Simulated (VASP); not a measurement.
The system is BaTiO3.

```
CELL_PARAMETERS angstrom
3.99980 0.00000 0.00000
0.00000 3.99980 0.00000
0.00000 0.00000 4.01800
ATOMIC_POSITIONS crystal
Ba 0.00000 0.00000 0.00000
Ti 0.50000 0.50000 0.49000
O 0.50000 0.50000 0.01900
O 0.50000 0.00000 0.51700
O 0.00000 0.50000 0.51700
```

- Program: VASP 6.6.1
- Task: relaxation of cell and atoms
- Functional: PBEsol
- Potentials or basis: VASP PAW PBE potentials, release 64 (Ba_sv, Ti_sv, O)
- Cutoff: 600 eV
- k mesh: 8 × 8 × 8
- Occupations: gaussian, width 0.01 eV
- Spin: no spin polarisation

At the start: pressure -2.2 GPa; volume 12.86 Å³/atom.

Task: How do energy, volume and symmetry change on relaxing?

Result: Over 12 steps the energy falls by 3.0 meV/atom and the volume is 12.79 Å³/atom (-0.5 %); space group P4mm (No. 99, to 0.1 Å) before and after.

The path:
| step | energy change (eV) | largest force (eV/Å) | pressure (GPa) | volume (Å³) |
| --- | --- | --- | --- | --- |
| 1 | 0.0000 | 0.3260 | -2.15 | 64.28 |
| 2 | -0.0031 | 0.0390 | 2.66 | 62.69 |
| 3 | -0.0086 | 0.1431 | 0.45 | 63.38 |
| 4 | -0.0112 | 0.0847 | 0.31 | 63.51 |
| 5 | -0.0127 | 0.0947 | 0.11 | 63.72 |
| 6 | -0.0137 | 0.0549 | -0.13 | 63.87 |
| 7 | -0.0141 | 0.0682 | -0.40 | 64.05 |
| 8 | -0.0145 | 0.0606 | 0.11 | 63.91 |
| 9 | -0.0145 | 0.0609 | 0.10 | 63.92 |
| 10 | -0.0147 | 0.0377 | 0.06 | 63.93 |
| 11 | -0.0148 | 0.0289 | 0.02 | 63.95 |
| 12 | -0.0149 | 0.0069 | 0.01 | 63.97 |

Final structure:
```
Ba Ti O
1.0
     3.96677    0.00000    0.00000
     0.00000    3.96677    0.00000
     0.00000    0.00000    4.06542
Ba Ti O
1 1 3
Cartesian
  0.0000 0.0000 4.0602
  1.9834 1.9834 1.9595
  1.9834 1.9834 0.1176
  1.9834 0.0000 2.1005
  0.0000 1.9834 2.1005
```

Caveat: the PAW data sets were made with another functional, which shifts forces and pressure a little.

Time and hardware: the PBEsol cell relaxation behind this (5 atoms in its input) took 23 min on one MPI rank of virtual AMD Turin. Launch command: `mpirun -np 1 vasp_std > vasp.out`. The host was shared, so the time is rough.
